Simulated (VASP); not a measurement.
# Nd2CdC2 (I4/mmm) in VASP: notebook

Nd2CdC2 is run at these levels: PBE; tasks: relaxation of cell and atoms.

Program: VASP 6.6.1. These are calculated values, not measurements. Logs are shortened: lines on timing, memory, paths and dates and some standing lists are left out, and cuts for length are marked.

**1. The cell of the first run**

Symmetry: I4/mmm, No. 139, tetragonal system. Conventional cell: a = 4.181 Å, b = 4.181 Å, c = 10.043 Å, α = 90.00°, β = 90.00°, γ = 90.00°. Nd (site symmetry -4m2) has 4 C at 2.44 Å and 4 Nd at 2.96 Å and 4 Cd at 3.27 Å within 3.3 Å. Within 4.2 Å of Cd (site symmetry 4/mmm) lie 10 C at 3.21 to 3.77 Å and 8 Nd at 3.27 Å and 4 Cd at 4.18 Å. Within 3.3 Å of C (site symmetry 4mm) lie 4 Nd at 2.44 Å and 1 C at 2.51 Å and 4 Cd at 3.21 Å.

The cell was generated, and may not be a known phase.

**2. Relaxation of cell and atoms, PBE**

Contents of INCAR:

```
ALGO     = Normal         # electronic algorithm
EDIFF    = 1E-7           # SCF threshold, eV
EDIFFG   = -0.08          # ionic threshold
ENCUT    = 600            # plane-wave cutoff, eV
GGA      = PE             # functional
GGA_COMPAT= F            
IBRION   = 2              # ionic algorithm
ISIF     = 3              # what is computed and relaxed
ISMEAR   = 0              # smearing method
LASPH    = T              # aspherical terms in the spheres
LCHARG   = F              # write CHGCAR
LMAXMIX  = 6              # l up to which the mixer works
LREAL    = F              # projectors in reciprocal space
LWAVE    = F              # write WAVECAR
NELM     = 200            # most SCF steps
NELMIN   = 4            
NSW      = 36             # ionic steps
PREC     = Accurate       # precision mode
SIGMA    = 0.2            # smearing width, eV
```

Contents of KPOINTS:

```
k-points
0
Gamma
  5 5 5
```

Contents of POSCAR:

```
Nd2CdC2
1.0
   -2.0904923200      2.0904923200      5.0215192800
    2.0904923200     -2.0904923200      5.0215192800
    2.0904923200      2.0904923200     -5.0215192800
Nd Cd C
2 1 2
Direct
    0.7500000000      0.2500000000      0.5000000000
    0.2500000000      0.7500000000      0.5000000000
    0.0000000000      0.0000000000      0.0000000000
    0.3750000000      0.3750000000      0.0000000000
    0.6250000000      0.6250000000      0.0000000000
```

Potentials or basis: VASP PAW PBE potentials, release 64 (Nd_3, Cd, C), 4f in core.

On the command line:

```
cat potpaw_PBE.64/Nd_3/POTCAR potpaw_PBE.64/Cd/POTCAR potpaw_PBE.64/C/POTCAR > POTCAR
mpirun -np 1 vasp_std > vasp.out
```

OUTCAR:

```text
EDIFF = 1E-7
   EDIFFG = -0.08
   ENCUT = 600
   GGA = PE
   IBRION = 2
   ISIF = 3
   ISMEAR = 0
   LASPH = T
   LREAL = F
   NELM = 200
   NELMIN = 4
   NSW = 36
   PREC = Accurate

 ion  position               nearest neighbor table
   1  0.750  0.250  0.500-   4 2.44   5 2.44   4 2.44   5 2.44   2 2.96   2 2.96   2 2.96   2 2.96
                             3 3.27   3 3.27   3 3.27   3 3.27
   2  0.250  0.750  0.500-   4 2.44   5 2.44   4 2.44   5 2.44   1 2.96   1 2.96   1 2.96   1 2.96
                             3 3.27   3 3.27   3 3.27   3 3.27
   3  0.000  0.000  0.000-   1 3.27   2 3.27   1 3.27   2 3.27   1 3.27   2 3.27   1 3.27   2 3.27

   4  0.375  0.375  0.000-   1 2.44   2 2.44   2 2.44   1 2.44
   5  0.625  0.625  0.000-   2 2.44   1 2.44   1 2.44   2 2.44

  LATTYP: Found a body centered tetragonal cell.
 ALAT       =     4.1809846400
 C/A-ratio  =     2.4020749715

  Lattice vectors:

 A1 = (  -2.0904923200,   2.0904923200,   5.0215192800)
 A2 = (   2.0904923200,  -2.0904923200,   5.0215192800)
 A3 = (   2.0904923200,   2.0904923200,  -5.0215192800)

Analysis of symmetry for initial positions (statically):
=====================================================================
 Subroutine PRICEL returns:
 Original cell was already a primitive cell.

 Routine SETGRP: Setting up the symmetry group for a
 body centered tetragonal supercell.

 Subroutine GETGRP returns: Found 16 space group operations
 (whereof 16 operations were pure point group operations)
 out of a pool of 16 trial point group operations.

The static configuration has the point symmetry D_4h.

Analysis of symmetry for dynamics (positions and initial velocities):
=====================================================================
 Subroutine PRICEL returns:
 Original cell was already a primitive cell.

 Routine SETGRP: Setting up the symmetry group for a
 body centered tetragonal supercell.

 Subroutine GETGRP returns: Found 16 space group operations
 (whereof 16 operations were pure point group operations)
 out of a pool of 16 trial point group operations.

The dynamic configuration has the point symmetry D_4h.

 Subroutine INISYM returns: Found 16 space group operations
 (whereof 16 operations are pure point group operations),
 and found     1 'primitive' translations

----------------------------------------------------------------------------------------

                                     Primitive cell

  volume of cell :      87.7793

  direct lattice vectors                    reciprocal lattice vectors
    -2.090492320  2.090492320  5.021519280     0.000000000  0.239178109  0.099571459
     2.090492320 -2.090492320  5.021519280     0.239178109  0.000000000  0.099571459
     2.090492320  2.090492320 -5.021519280     0.239178109  0.239178109  0.000000000

  length of vectors
     5.827175316  5.827175316  5.827175316     0.259076520  0.259076520  0.338248926

  position of ions in fractional coordinates (direct lattice)
     0.750000000  0.250000000  0.500000000
     0.250000000  0.750000000  0.500000000
     0.000000000  0.000000000  0.000000000
     0.375000000  0.375000000  0.000000000
     0.625000000  0.625000000  0.000000000

  ion indices of the primitive-cell ions
   primitive index   ion index
                 1           1
                 2           2
                 3           3
                 4           4
                 5           5

----------------------------------------------------------------------------------------

 KPOINTS: k-points

Automatic generation of k-mesh.
 Grid dimensions read from file:
 generate k-points for:    5    5    5

 Generating k-lattice:

  Cartesian coordinates                     Fractional coordinates (reciprocal lattice)
     0.000000000  0.047835622  0.019914292     0.200000000  0.000000000 -0.000000000
     0.047835622  0.000000000  0.019914292     0.000000000  0.200000000 -0.000000000
     0.047835622  0.047835622  0.000000000     0.000000000  0.000000000  0.200000000

  Length of vectors
     0.051815304  0.051815304  0.067649785

  Shift w.r.t. Gamma in fractional coordinates (k-lattice)
     0.000000000  0.000000000  0.000000000

 Subroutine IBZKPT returns following result:
 ===========================================

 Found     18 irreducible k-points:

 Following reciprocal coordinates:
            Coordinates               Weight
  0.000000  0.000000  0.000000      1.000000
  0.200000  0.000000 -0.000000      8.000000
  0.400000  0.000000 -0.000000      8.000000
  0.200000  0.200000 -0.000000      8.000000
  0.400000  0.200000 -0.000000     16.000000
 -0.400000  0.200000  0.000000     16.000000
[... 10 lines left out ...]
 -0.400000  0.400000  0.400000      4.000000
 -0.400000 -0.400000  0.400000      2.000000
   k-points           NKPTS =     18   k-points in BZ     NKDIM =     18   number of bands    NBANDS=     25
   number of dos      NEDOS =    301   number of ions     NIONS =      5
[... 35 lines left out ...]
     AMIX     =   0.40;   BMIX     =  1.00
     AMIX_MAG =   1.60;   BMIX_MAG =  1.00
  volume/ion in A,a.u.               =      17.56       118.47
  Fermi-wavevector in a.u.,A,eV,Ry     =   1.280444  2.419688 22.307244  1.639536
  Thomas-Fermi vector in A             =   2.412871
   LORBIT       =      0    0 simple, 1 ext, 2 COOP (PROOUT), +10 PAW based schemes
   GGA     = PE    functional components
   LHFCALC =     F    Hartree Fock is set to
   AEXX    =    0.0000 exact exchange contribution
   IVDW    =     0    specifies the selected vdW correction
   LEPSILON=     F    determine dielectric tensor
   LRPA    =     F    only Hartree local field effects (RPA)
 conjugate gradient relaxation of ions
 non-spin polarized calculation
 Gauss-broadening in eV      SIGMA  =   0.20
  energy-cutoff  :      600.00
  volume of cell :       87.78
 maximum number of plane-waves:      2969
   NGX = 23   NGY = 23   NGZ = 23

--------------------------------------- Ionic step        1  -------------------------------------------

 number of electron      42.0000000 magnetization

 Free energy of the ion-electron system (eV)
  ---------------------------------------------------
  ext. energy  EPLUGINS =         0.00000000
  ---------------------------------------------------
  free energy    TOTEN  =       -22.43536416 eV

  energy without entropy =      -22.36990508  energy(sigma->0) =      -22.40263462

------------------------ aborting loop because EDIFF is reached ----------------------------------------

  FORCE on cell =-STRESS in cart. coord.  units (eV):
  Direction    XX          YY          ZZ          XY          YZ          ZX
  --------------------------------------------------------------------------------------
  -------------------------------------------------------------------------------------
  Total       14.2487192     14.2487192      3.8764952      0.0000000      0.0000000      0.0000000
  in kB      260.0723201    260.0723201     70.7550685      0.0000000      0.0000000      0.0000000
  external PRESSURE =     196.9665695 kB  Pullay stress =       0.0000000 kB
[... 98 lines left out ...]
  FREE ENERGIE OF THE ION-ELECTRON SYSTEM (eV)
  ---------------------------------------------------
  free  energy   TOTEN  =       -23.7465889953 eV

  energy  without entropy=      -23.6920605037  energy(sigma->0) =      -23.71932475

 E-fermi :   3.3089     XC(G=0):  -9.8793

 val. band max:        3.2998549598   @ k =   0.2000   0.2000  -0.0000
 cond. band min:       3.3396693721   @ k =   0.4000   0.4000  -0.0000
 fundamental gap:      0.0398144124
 Fermi energy:         3.3088952654

 k-point     1 :       0.0000    0.0000    0.0000
  band No.  band energies     occupation
      1     -35.3064      2.00000
      2     -35.2301      2.00000
      3     -16.6639      2.00000
      4     -16.4244      2.00000
      5     -16.4244      2.00000
      6     -16.2881      2.00000
[... 493 lines left out ...]
     24       5.0494      0.00000
     25       5.0494      0.00000

 E-fermi :   3.6894     XC(G=0): -10.2055

 val. band max:        3.6744519452   @ k =   0.4000   0.4000  -0.0000
 cond. band min:       3.7102442453   @ k =  -0.2000  -0.2000   0.2000
 fundamental gap:      0.0357923001
 Fermi energy:         3.6894499945

 k-point     1 :       0.0000    0.0000    0.0000
  band No.  band energies     occupation
      1     -34.6857      2.00000
      2     -34.5558      2.00000
      3     -16.2759      2.00000
      4     -15.7950      2.00000
      5     -15.7950      2.00000
      6     -15.6915      2.00000
[... 493 lines left out ...]
     24       5.6700      0.00000
     25       5.6700      0.00000

[... ionic steps 4 to 23 ...]

--------------------------------------- Ionic step       24  -------------------------------------------

 number of electron      42.0000001 magnetization

------------------------ aborting loop because EDIFF is reached ----------------------------------------

  FORCE on cell =-STRESS in cart. coord.  units (eV):
  Direction    XX          YY          ZZ          XY          YZ          ZX
  --------------------------------------------------------------------------------------
  -------------------------------------------------------------------------------------
  Total       -0.0210408     -0.0210408     -0.3591036      0.0000000      0.0000000      0.0000000
  in kB       -0.3317577     -0.3317577     -5.6621079      0.0000000      0.0000000      0.0000000
  external PRESSURE =      -2.1085411 kB  Pullay stress =       0.0000000 kB
[... 63 lines left out ...]
  energy  without entropy=      -26.9774401695  energy(sigma->0) =      -27.00984818

--------------------------------------- Ionic step       26  -------------------------------------------

 number of electron      42.0000001 magnetization

 Free energy of the ion-electron system (eV)
  ---------------------------------------------------
  ext. energy  EPLUGINS =         0.00000000
  ---------------------------------------------------
  free energy    TOTEN  =       -27.04326597 eV

  energy without entropy =      -26.97831060  energy(sigma->0) =      -27.01078829

 E-fermi :   4.1581     XC(G=0): -10.4966

 val. band max:        4.1580925355   @ k =  -0.4000   0.2000   0.0000
 cond. band min:       4.1664299921   @ k =  -0.4000  -0.4000   0.4000
 fundamental gap:      0.0083374566
 Fermi energy:         4.1581256881

 k-point     1 :       0.0000    0.0000    0.0000
  band No.  band energies     occupation
      1     -34.0849      2.00000
      2     -33.9602      2.00000
      3     -15.5850      2.00000
      4     -15.3190      2.00000
      5     -15.3190      2.00000
      6     -15.0438      2.00000
[... 525 lines left out ...]
  FREE ENERGIE OF THE ION-ELECTRON SYSTEM (eV)
  ---------------------------------------------------
  free  energy   TOTEN  =       -27.0432659732 eV

  energy  without entropy=      -26.9783105988  energy(sigma->0) =      -27.01078829

 reached required accuracy - stopping structural energy minimisation
```

Wall time 21 min (1 thread of Intel Xeon Platinum 8559C (Emerald Rapids), shared host); peak memory 0.41 GiB.

Results:

```yaml
Free_energy: -27.0433 eV
Relaxed_volume: 20.31 Å³/atom
Relaxed_cell: a = 5.174 Å, b = 5.174 Å, c = 5.174 Å, α = 117.35°, β = 117.35°, γ = 94.66°
Space_group_after_relaxing_to_0.1_Å: I4/mmm (No. 139)
Energy_gained_by_relaxing: 921.6 meV/atom
Ionic_steps: 26
Pressure_after_relaxing: 0.0 GPa
Largest_force_after_relaxing: 0.028 eV/Å
Band_gap_on_the_k_mesh: zero (bands 21 and 22 overlap by 0.23 eV)
```

Forces on the atoms (eV/Å):
```
Nd   0.000  0.000  0.000
Nd   0.000  0.000  0.000
Cd   0.000  0.000  0.000
C    0.000  0.000 -0.028
C    0.000  0.000  0.028
```

Step by step:
```
step  energy change (eV)  largest force (eV/Å)  pressure (GPa)  volume (Å³)
   1              0.0000                1.1367           19.70        87.78
   2             -1.1389                0.6004           -7.04       117.82
   3             -1.3112                0.3525           -2.11       108.03
   4             -1.7542                0.1593           -2.33       106.90
   5             -2.4081                1.8171           -2.50       100.31
   6             -2.6514                2.9769           -1.57        96.77
   7             -2.7385                4.9934            8.19        87.62
   8             -2.8802                3.8226            0.05        94.03
   9             -2.9858                4.4507            2.87        90.98
  10             -3.1436                4.7469            3.18        91.02
  11             -3.1774                3.5567            7.48        90.67
  12             -3.2568                4.6459            4.84        90.92
  13             -3.5294                3.9291            4.87        91.79
  14             -3.8320                1.5366            7.62        94.03
  15             -3.8426                0.4771            6.54        93.48
  16             -3.8473                0.1374            6.87        93.67
  17             -4.0377                0.0365            4.68        95.83
  18             -4.3698                0.2767           -0.63       102.43
  19             -4.2624                0.2766           -6.64       116.07
  20             -4.4286                0.0301           -3.41       107.86
  21             -4.5065                0.0571           -2.75       106.33
  22             -4.6003                0.1111           -1.02       102.96
  23             -4.6077                0.1247           -0.28       101.74
  24             -4.6076                0.1257           -0.21       101.61
  25             -4.6069                0.3370            0.29       101.37
  26             -4.6079                0.0276           -0.04       101.53
```

Final structure:
```cif
data_structure
_symmetry_space_group_name_H-M 'P 1'
_symmetry_Int_Tables_number 1
_cell_length_a 5.1745
_cell_length_b 5.1745
_cell_length_c 5.1745
_cell_angle_alpha 117.349
_cell_angle_beta 117.349
_cell_angle_gamma 94.656
_cell_volume 101.53
loop_
_atom_site_label
_atom_site_type_symbol
_atom_site_fract_x
_atom_site_fract_y
_atom_site_fract_z
_atom_site_occupancy
Nd1 Nd 0.75000 0.25000 0.50000 1
Nd2 Nd 0.25000 0.75000 0.50000 1
Cd1 Cd 0.00000 0.00000 0.00000 1
C1 C 0.40679 0.40679 0.00000 1
C2 C 0.59321 0.59321 0.00000 1
```

Levels at points of the mesh, in eV from the Fermi level:
| k point | band 18 | band 19 | band 20 | band 21 | band 22 | band 23 | band 24 | band 25 |
| --- | --- | --- | --- | --- | --- | --- | --- | --- |
| (0.00, 0.00, 0.00) | -4.54 | -1.97 | -0.62 | -0.04 | -0.04 | 0.93 | 1.88 | 1.88 |

Caveat: the volume moved by over 15 % at a fixed basis, so the end points are rough; spin-orbit coupling is left out, which moves the levels of the heavy elements; the 4f electrons are frozen in the core, so they carry no moment and show no levels.

**3. Relaxation of cell and atoms, PBE**

This run uses another cell than the first one, of 20.39 Å³/atom.

Contents of INCAR:

```
PREC = Accurate
ENCUT = 600
EDIFF = 1E-7
ISMEAR = 0
SIGMA = 0.2
LREAL = False
LASPH = True
NELM = 200
ALGO = Normal
ISIF = 3
LWAVE = False
LCHARG = False
GGA = PE
IBRION = 2
NSW = 36
EDIFFG = -0.08
GGA_COMPAT = False
NELMIN = 4
LMAXMIX = 6
```

Contents of KPOINTS:

```
Automatic mesh
0
Gamma
  5 5 5
```

Contents of POSCAR:

```
Nd2CdC2
1.0
   -2.1876901300      2.1876901300      5.3257992400
    2.1876901300     -2.1876901300      5.3257992400
    2.1876901300      2.1876901300     -5.3257992400
Nd Cd C
2 1 2
Direct
    0.3779999900      0.3779999900      0.0000000000
    0.6220000100      0.6220000100      0.0000000000
    0.0000000000      0.0000000000      0.0000000000
    0.7500000000      0.2500000000      0.5000000000
    0.2500000000      0.7500000000      0.5000000000
```

Potentials or basis: VASP PAW PBE potentials, release 64 (Nd_3, Cd, C), 4f in core.

On the command line:

```
cat potpaw_PBE.64/Nd_3/POTCAR potpaw_PBE.64/Cd/POTCAR potpaw_PBE.64/C/POTCAR > POTCAR
mpirun -np 1 vasp_std > vasp.out
```

It took 9.5 min on 1 thread of Intel Xeon Platinum 8559C (Emerald Rapids), shared host; peak memory 0.4 GiB.

Results (log left out):

```
Free energy                           : -26.1110 eV
Relaxed volume                        : 23.64 Å³/atom
Relaxed cell                          : a = 6.954 Å, b = 6.954 Å, c = 6.954 Å, α = 143.51°, β = 143.51°, γ = 52.56°
Space group after relaxing (to 0.1 Å) : I4/mmm (No. 139)
Energy gained by relaxing             : 494.4 meV/atom
Ionic steps                           : 9
Pressure after relaxing               : -0.2 GPa
Largest force after relaxing          : 0.035 eV/Å
Band gap on the k mesh                : zero (bands 21 and 22 overlap by 1.01 eV)
```

Forces on the atoms (eV/Å):
```
Nd   0.000  0.000  0.035
Nd   0.000  0.000 -0.035
Cd   0.000  0.000  0.000
C    0.000  0.000  0.000
C    0.000  0.000  0.000
```

Stress tensor (GPa, compression positive):
```
-0.46  0.00  0.00
 0.00 -0.46  0.00
 0.00  0.00  0.39
```

The path:
```
step  energy change (eV)  largest force (eV/Å)  pressure (GPa)  volume (Å³)
   1              0.0000                6.4545           -1.19       101.96
   2             -2.0843                0.2175            7.53        99.34
   3             -2.0842                0.2162            7.54        99.34
   4             -2.3827                0.8004           -1.05       113.09
   5             -2.3827                0.7937           -0.98       112.92
   6             -2.4480                0.3003           -0.20       114.65
   7             -2.4652                0.1024            0.51       116.01
   8             -2.4652                0.1341            0.56       116.11
   9             -2.4718                0.0350           -0.18       118.22
```

Final structure:
```cif
data_structure
_symmetry_space_group_name_H-M 'P 1'
_symmetry_Int_Tables_number 1
_cell_length_a 6.9542
_cell_length_b 6.9542
_cell_length_c 6.9542
_cell_angle_alpha 143.512
_cell_angle_beta 143.512
_cell_angle_gamma 52.557
_cell_volume 118.22
loop_
_atom_site_label
_atom_site_type_symbol
_atom_site_fract_x
_atom_site_fract_y
_atom_site_fract_z
_atom_site_occupancy
Nd1 Nd 0.33577 0.33577 0.00000 1
Nd2 Nd 0.66423 0.66423 0.00000 1
Cd1 Cd 0.00000 0.00000 0.00000 1
C1 C 0.75000 0.25000 0.50000 1
C2 C 0.25000 0.75000 0.50000 1
```

Levels at points of the mesh, in eV from the Fermi level:
| k point | band 19 | band 20 | band 21 | band 22 | band 23 | band 24 |
| --- | --- | --- | --- | --- | --- | --- |
| (0.00, 0.00, 0.00) | -1.52 | -1.52 | 0.25 | 0.25 | 3.00 | 3.03 |

Caveat: the volume moved by over 15 % at a fixed basis, so the end points are rough; spin-orbit coupling is left out, which moves the levels of the heavy elements; the 4f electrons are frozen in the core, so they carry no moment and show no levels; the relaxation stopped at a loose force limit of 0.08 eV/Å, so its end isn't a converged minimum.

The gap in the log of VASP goes by the Fermi energy; the results here count the filled bands.